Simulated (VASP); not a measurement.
# HfS2 in VASP: notebook

The runs below take HfS2 through single point, with PBE+D3(BJ).

All numbers are computed with VASP 6.6.1; they aren't measurements. Logs are shortened: lines on timing, memory, paths and dates and some standing lists are left out, and cuts for length are marked.

## 1. The cell of the first run

The cell holds a slab with vacuum, 3 atoms: a = 3.618 Å, b = 3.618 Å, c = 32.000 Å, α = 90.00°, β = 90.00°, γ = 120.00°.

## 2. Single point, PBE+D3(BJ)

File INCAR:

```
SYSTEM = HfS2
  PREC = Accurate
  ENCUT = 400
  EDIFF = 1E-6
  ISMEAR = 0
  SIGMA = 0.02
  LREAL = .False.
  LASPH = .True.
  NELM = 120
  ALGO = Normal
  ISIF = 2
  LWAVE = .False.
  LCHARG = .True.
  LDIPOL = .True.
  IDIPOL = 3
  DIPOL = 0.5 0.5 0.500
  GGA = PE
  IVDW = 12
  LELF = .True.
  LVHAR = .True.
  LVACPOTAV = .True.
  NBANDS = 18
  GGA_COMPAT = .False.
  NELMDL = -8
```

File KPOINTS:

```
Automatic mesh
0
Gamma
  9 9 1
  0 0 0
```

File POSCAR:

```
HfS2
1.0
    3.6180000000      0.0000000000      0.0000000000
   -1.8090000000      3.1332799109      0.0000000000
    0.0000000000      0.0000000000     32.0000000000
Hf S
1 2
Direct
    0.0000000000      0.0000000000      0.5000000000
    0.3333333333      0.6666666667      0.5466718750
    0.6666666667      0.3333333333      0.4533281250
```

Potentials or basis: VASP PAW PBE potentials, release 64 (Hf_pv, S).

Run with:

```
cat potpaw_PBE.64/Hf_pv/POTCAR potpaw_PBE.64/S/POTCAR > POTCAR
mpirun -np 1 vasp_std > vasp.out
```

OUTCAR:

```text
SYSTEM = HfS2
   PREC = Accurate
   ENCUT = 400
   EDIFF = 1E-6
   ISMEAR = 0
   LREAL = .False.
   LASPH = .True.
   NELM = 120
   ISIF = 2
   GGA = PE
   IVDW = 12
   NELMDL = -8
 IVDW          = 12

 ion  position               nearest neighbor table
   1  0.000  0.000  0.500-   2 2.57   3 2.57   3 2.57   2 2.57   3 2.57   2 2.57
   2  0.333  0.667  0.547-   1 2.57   1 2.57   1 2.57
   3  0.667  0.333  0.453-   1 2.57   1 2.57   1 2.57

  LATTYP: Found a hexagonal cell.
 ALAT       =     3.6180000000
 C/A-ratio  =     8.8446655611

  Lattice vectors:

 A1 = (   3.6180000000,   0.0000000000,   0.0000000000)
 A2 = (  -1.8090000000,   3.1332799109,   0.0000000000)
 A3 = (   0.0000000000,   0.0000000000,  32.0000000000)

Analysis of symmetry for initial positions (statically):
=====================================================================
 Subroutine PRICEL returns:
 Original cell was already a primitive cell.

 Routine SETGRP: Setting up the symmetry group for a
 hexagonal supercell.

 Subroutine GETGRP returns: Found 12 space group operations
 (whereof 12 operations were pure point group operations)
 out of a pool of 24 trial point group operations.

The static configuration has the point symmetry D_3d.

Analysis of symmetry for dynamics (positions and initial velocities):
=====================================================================
 Subroutine PRICEL returns:
 Original cell was already a primitive cell.

 Routine SETGRP: Setting up the symmetry group for a
 hexagonal supercell.

 Subroutine GETGRP returns: Found 12 space group operations
 (whereof 12 operations were pure point group operations)
 out of a pool of 24 trial point group operations.

The dynamic configuration has the point symmetry D_3d.

 Subroutine INISYM returns: Found 12 space group operations
 (whereof 12 operations are pure point group operations),
 and found     1 'primitive' translations

----------------------------------------------------------------------------------------

                                     Primitive cell

  volume of cell :     362.7586

  direct lattice vectors                    reciprocal lattice vectors
     3.618000000  0.000000000  0.000000000     0.276395799  0.159577189  0.000000000
    -1.809000000  3.133279911  0.000000000     0.000000000  0.319154378  0.000000000
     0.000000000  0.000000000 32.000000000     0.000000000  0.000000000  0.031250000

  length of vectors
     3.618000000  3.618000000 32.000000000     0.319154378  0.319154378  0.031250000

  position of ions in fractional coordinates (direct lattice)
     0.000000000  0.000000000  0.500000000
     0.333333333  0.666666667  0.546671875
     0.666666667  0.333333333  0.453328125

  ion indices of the primitive-cell ions
   primitive index   ion index
                 1           1
                 2           2
                 3           3

----------------------------------------------------------------------------------------

 KPOINTS: Automatic mesh

Automatic generation of k-mesh.
 Grid dimensions read from file:
 generate k-points for:    9    9    1

 Generating k-lattice:

  Cartesian coordinates                     Fractional coordinates (reciprocal lattice)
     0.030710644  0.017730799  0.000000000     0.111111111  0.000000000  0.000000000
     0.000000000  0.035461598  0.000000000     0.000000000  0.111111111  0.000000000
     0.000000000  0.000000000  0.031250000     0.000000000  0.000000000  1.000000000

  Length of vectors
     0.035461598  0.035461598  0.031250000

  Shift w.r.t. Gamma in fractional coordinates (k-lattice)
     0.000000000  0.000000000  0.000000000

 Subroutine IBZKPT returns following result:
 ===========================================

 Found     12 irreducible k-points:

 Following reciprocal coordinates:
            Coordinates               Weight
  0.000000  0.000000  0.000000      1.000000
  0.111111 -0.000000  0.000000      6.000000
  0.222222  0.000000  0.000000      6.000000
  0.333333  0.000000  0.000000      6.000000
  0.444444  0.000000  0.000000      6.000000
  0.111111  0.111111  0.000000      6.000000
  0.222222  0.111111  0.000000     12.000000
  0.333333  0.111111  0.000000     12.000000
  0.444444  0.111111  0.000000      6.000000
  0.222222  0.222222  0.000000      6.000000
  0.333333  0.222222  0.000000     12.000000
  0.333333  0.333333  0.000000      2.000000
   k-points           NKPTS =     12   k-points in BZ     NKDIM =     12   number of bands    NBANDS=     18
   number of dos      NEDOS =    301   number of ions     NIONS =      3
   total plane-waves  NPLWV = 120960
   dimension x,y,z NGX =    24 NGY =   24 NGZ =  210
   dimension x,y,z NGXF=    48 NGYF=   48 NGZF=  420
   ions per type =               1   2
   NGX,Y,Z   is equivalent  to a cutoff of  11.03, 11.03, 10.91 a.u.
   NGXF,Y,Z  is equivalent  to a cutoff of  22.06, 22.06, 21.82 a.u.
 SYSTEM =  HfS2
   PREC   = accura    normal or accurate (medium, high low for compatibility)
   ISTART =      0    job   : 0-new  1-cont  2-samecut
   ICHARG =      2    charge: 1-file 2-atom 10-const
   ISPIN  =      1    spin polarized calculation?
   LNONCOLLINEAR =      F non collinear calculations
   LSORBIT =      F    spin-orbit coupling
   LASPH  =      T    aspherical Exc in radial PAW
   ENCUT  =  400.0 eV  29.40 Ry    5.42 a.u.   5.90  5.90 52.18*2*pi/ulx,y,z
   NELM   =    120;   NELMIN=  2; NELMDL= -8     # of ELM steps
   EDIFF  = 0.1E-05   stopping-criterion for ELM
   LREAL  =      F    real-space projection
   EDIFFG = 0.1E-04   stopping-criterion for IOM
   NSW    =      0    number of steps for IOM
   IBRION =     -1    ionic relax: 0-MD 1-quasi-New 2-CG
   NFREE  =      0    steps in history (QN), initial steepest desc. (CG)
   ISIF   =      2    stress and relaxation
   ISYM   =      2    0-nonsym 1-usesym 2-fastsym
   POTIM  = 0.5000    time-step for ionic-motion
   TEBEG  =    0.0;   TEEND  =   0.0 temperature during run
   PSTRESS=    0.0 pullay stress
   NELECT =      22.0000    total number of electrons
   NUPDOWN=      -1.0000    fix difference up-down
   EMIN   =  10.00;   EMAX   =-10.00  energy-range for DOS
   EFERMI =   0.00;   METHOD = LEGACY
   ISMEAR =     0;   SIGMA  =   0.02  broadening in eV -4-tet -1-fermi 0-gaus
   EFERMI_NEDOS =   21; number of points for ismear=-14 and -15
   IALGO  =     38    algorithm
   IMIX   =      4    mixing-type and parameters
     AMIX     =   0.40;   BMIX     =  1.00
     AMIX_MAG =   1.60;   BMIX_MAG =  1.00
  volume/ion in A,a.u.               =     120.92       816.01
  Fermi-wavevector in a.u.,A,eV,Ry     =   0.643196  1.215464  5.628740  0.413701
  Thomas-Fermi vector in A             =   1.710116
   LORBIT       =      0    0 simple, 1 ext, 2 COOP (PROOUT), +10 PAW based schemes
   GGA     = PE    functional components
   LHFCALC =     F    Hartree Fock is set to
   AEXX    =    0.0000 exact exchange contribution
   IVDW    =    12    specifies the selected vdW correction
   LEPSILON=     F    determine dielectric tensor
   LRPA    =     F    only Hartree local field effects (RPA)
 non-spin polarized calculation
 Gauss-broadening in eV      SIGMA  =   0.02
  energy-cutoff  :      400.00
  volume of cell :      362.76
 maximum number of plane-waves:      6638
 NGX is ok and might be reduce to    24
   NGX = 11   NGY = 11   NGZ =105

 number of electron      21.9999999 magnetization

 dipolmoment           0.000000      0.000000     -0.000000 electrons x Angstroem

 Free energy of the ion-electron system (eV)
  ---------------------------------------------------
  ext. energy  EPLUGINS =         0.00000000
  ---------------------------------------------------
  free energy    TOTEN  =       -22.90151723 eV

  energy without entropy =      -22.90151723  energy(sigma->0) =      -22.90151723

 E-fermi :  -4.3773     XC(G=0):  -2.1157

 val. band max:       -4.5545741668   @ k =   0.0000   0.0000   0.0000
 cond. band min:      -3.4193525584   @ k =   0.4444   0.0000   0.0000
 fundamental gap:      1.1352216083
 Fermi energy:        -4.3772697189

 k-point     1 :       0.0000    0.0000    0.0000
  band No.  band energies     occupation
      1     -35.3001      2.00000
      2     -35.1991      2.00000
      3     -35.1991      2.00000
      4     -17.3428      2.00000
      5     -16.0594      2.00000
      6      -8.6956      2.00000
[... 10 lines left out ...]
     17       0.9375      0.00000
     18       1.3927      0.00000

 k-point     2 :       0.1111   -0.0000    0.0000
  band No.  band energies     occupation
      1     -35.2957      2.00000
      2     -35.2218      2.00000
      3     -35.2043      2.00000
      4     -17.2048      2.00000
      5     -16.0602      2.00000
      6      -8.5366      2.00000
[... 10 lines left out ...]
     17       1.1095      0.00000
     18       1.6549      0.00000

 k-point     3 :       0.2222    0.0000    0.0000
  band No.  band energies     occupation
      1     -35.2856      2.00000
      2     -35.2779      2.00000
      3     -35.2173      2.00000
      4     -16.8387      2.00000
      5     -16.0576      2.00000
      6      -8.1873      2.00000
[... 10 lines left out ...]
     17       1.9737      0.00000
     18       2.2768      0.00000

 k-point     4 :       0.3333    0.0000    0.0000
  band No.  band energies     occupation
      1     -35.3429      2.00000
      2     -35.2718      2.00000
      3     -35.2320      2.00000
      4     -16.4203      2.00000
      5     -16.0053      2.00000
      6      -8.5387      2.00000
[... 123 lines left out ...]
      4     -16.1732      2.00000
      5     -16.0329      2.00000
      6      -8.3687      2.00000
[... 10 lines left out ...]
     17       3.1174      0.00000
     18       3.3611      0.00000

 k-point    11 :       0.3333    0.2222    0.0000
  band No.  band energies     occupation
      1     -35.3598      2.00000
      2     -35.2889      2.00000
      3     -35.2601      2.00000
      4     -16.0464      2.00000
      5     -15.8856      2.00000
      6      -8.6682      2.00000
[... 10 lines left out ...]
     17       2.9810      0.00000
     18       3.4071      0.00000

 k-point    12 :       0.3333    0.3333    0.0000
  band No.  band energies     occupation
      1     -35.3311      2.00000
      2     -35.3311      2.00000
      3     -35.2580      2.00000
      4     -15.9191      2.00000
      5     -15.9191      2.00000
      6      -8.2563      2.00000
[... 10 lines left out ...]
     17       3.1508      0.00000
     18       4.6010      0.00000

------------------------ aborting loop because EDIFF is reached ----------------------------------------

 Edisp (eV)   -0.67975

 E8    (eV) :    -0.3122

  FORCE on cell =-STRESS in cart. coord.  units (eV):
  Direction    XX          YY          ZZ          XY          YZ          ZX
  --------------------------------------------------------------------------------------
  -------------------------------------------------------------------------------------
  Total      -0.95384    -0.95384    -1.56627     0.00000     0.00000     0.00000
  in kB      -4.21279    -4.21279    -6.91768     0.00000     0.00000     0.00000
  external pressure =       -5.11 kB  Pullay stress =        0.00 kB

 VOLUME and BASIS-vectors are now :
 -----------------------------------------------------------------------------
  energy-cutoff  :      400.00
  volume of cell :      362.76
      direct lattice vectors                 reciprocal lattice vectors
     3.618000000  0.000000000  0.000000000     0.276395799  0.159577189  0.000000000
    -1.809000000  3.133279911  0.000000000     0.000000000  0.319154378  0.000000000
     0.000000000  0.000000000 32.000000000     0.000000000  0.000000000  0.031250000

 POSITION                                       TOTAL-FORCE (eV/Angst)
 -----------------------------------------------------------------------------------
      0.00000      0.00000     16.00000         0.000000     -0.000000      0.000000
     -0.00000      2.08885     17.49350        -0.000000      0.000000     -0.515822
      1.80900      1.04443     14.50650        -0.000000     -0.000000      0.515822
 -----------------------------------------------------------------------------------
    total drift:                                0.000000     -0.000000     -0.000000

  FREE ENERGIE OF THE ION-ELECTRON SYSTEM (eV)
  ---------------------------------------------------
  free  energy   TOTEN  =       -23.5812669312 eV

  energy  without entropy=      -23.5812669312  energy(sigma->0) =      -23.58126693

 vacuum level on the upper side and lower side of the slab         1.764         1.764
```

It took 1.7 min on 1 thread of Intel Xeon 6975P-C, shared host; peak memory 0.33 GiB.

What came out:

| Quantity | Value |
| --- | --- |
| Free energy | -23.5813 eV |
| Largest force | 0.516 eV/Å |
| Band gap on the k mesh | 1.14 eV, indirect (least direct gap 2.06 eV) |
| Dispersion energy per atom | -0.227 eV |

Forces in eV/Å, atoms in the order of the input:
```
Hf   0.000  0.000  0.000
S    0.000  0.000 -0.516
S    0.000  0.000  0.516
```

Caveat: spin-orbit coupling is left out, which moves the levels of the heavy elements.

## 3. Single point, PBE+D3(BJ)

File INCAR:

```
ALGO = Normal ; DIPOL = 0.5 0.5 0.500
EDIFF = 1E-6 ; ENCUT = 400
GGA = PE ; GGA_COMPAT = False
IDIPOL = 3 ; ISIF = 2
ISMEAR = 0 ; IVDW = 12
LASPH = True ; LCHARG = False
LDIPOL = True ; LREAL = False
LWAVE = False ; NBANDS = 18
NELM = 120 ; NELMDL = -8
PREC = Accurate ; SIGMA = 0.02
```

File KPOINTS:

```
k-points
0
Gamma
  9 9 1
```

File POSCAR:

```
HfS2
1.0
    3.6180000000      0.0000000000      0.0000000000
   -1.8090000000      3.1332799109      0.0000000000
    0.0000000000      0.0000000000     32.0000000000
Hf S
1 2
Direct
    0.0000000000      0.0000000000      0.5000000000
    0.3333333333      0.6666666667      0.5490312500
    0.6666666667      0.3333333333      0.4509687500
```

Potentials or basis: VASP PAW PBE potentials, release 64 (Hf_pv, S).

Run with:

```
cat potpaw_PBE.64/Hf_pv/POTCAR potpaw_PBE.64/S/POTCAR > POTCAR
mpirun -np 1 vasp_std > vasp.out
```

Run time: 85 s. Hardware: 1 thread of Intel Xeon 6975P-C, shared host; peak memory 0.33 GiB.

The run converged. Its results:

```
Free energy                : -23.4386 eV
Largest force              : 1.359 eV/Å
Band gap on the k mesh     : 0.92 eV, indirect (least direct gap 1.88 eV)
Dispersion energy per atom : -0.223 eV
```

Forces in eV/Å, atoms in the order of the input:
```
Hf   0.000  0.000  0.000
S    0.000  0.000 -1.359
S    0.000  0.000  1.359
```

Levels at points of the mesh, in eV from the valence-band top:
```tsv
k point	band 9	band 10	band 11	band 12	band 13	band 14
(0.00, 0.00, 0.00)	-1.15	0.00	0.00	2.01	2.01	2.29
```

Caveat: spin-orbit coupling is left out, which moves the levels of the heavy elements.
